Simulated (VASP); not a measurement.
A run of VASP 6.6.1:

The input INCAR:

```
SYSTEM = InAs
PREC = Accurate
ENCUT = 400
EDIFF = 1E-6
ISMEAR = 0
SIGMA = 0.05
LREAL = .FALSE.
LASPH = .TRUE.
NELM = 120
ALGO = Normal
ISIF = 2
LWAVE = .FALSE.
LCHARG = .FALSE.
LDIPOL = .TRUE.
IDIPOL = 3
DIPOL = 0.5 0.5 0.354
GGA = PE
IVDW = 12
NBANDS = 26
GGA_COMPAT = .FALSE.
NELMDL = -8
```

File KPOINTS:

```
Automatic mesh
0
G
  6 6 1
  0 0 0
```

The input POSCAR:

```
InAs
1.0
    4.3353545871      0.0000000000      0.0000000000
   -2.1676772936      3.7545272069      0.0000000000
    0.0000000000      0.0000000000     18.8390631830
In As
2 2
Direct
    0.3333333333      0.6666666667      0.2797910692
    0.6666666667      0.3333333333      0.4621289319
    0.6666666667      0.3333333333      0.2388653807
    0.3333333333      0.6666666667      0.4338091933
```

Potentials or basis: VASP PAW PBE potentials, release 64 (In_d, As).

Launch:

```bash
$ cat potpaw_PBE.64/In_d/POTCAR potpaw_PBE.64/As/POTCAR > POTCAR
$ mpirun -np 1 vasp_std > vasp.out
```

Hardware: 1 thread of Intel(R) Xeon(R) Processor (Emerald Rapids) (shared host).

Task: Estimate the wall time of this run.

Result: Wall time 82 s on 1 thread of Intel(R) Xeon(R) Processor (Emerald Rapids), on a shared host, peak memory 0.31 GiB. Counts: scf iterations 26, k points 7.
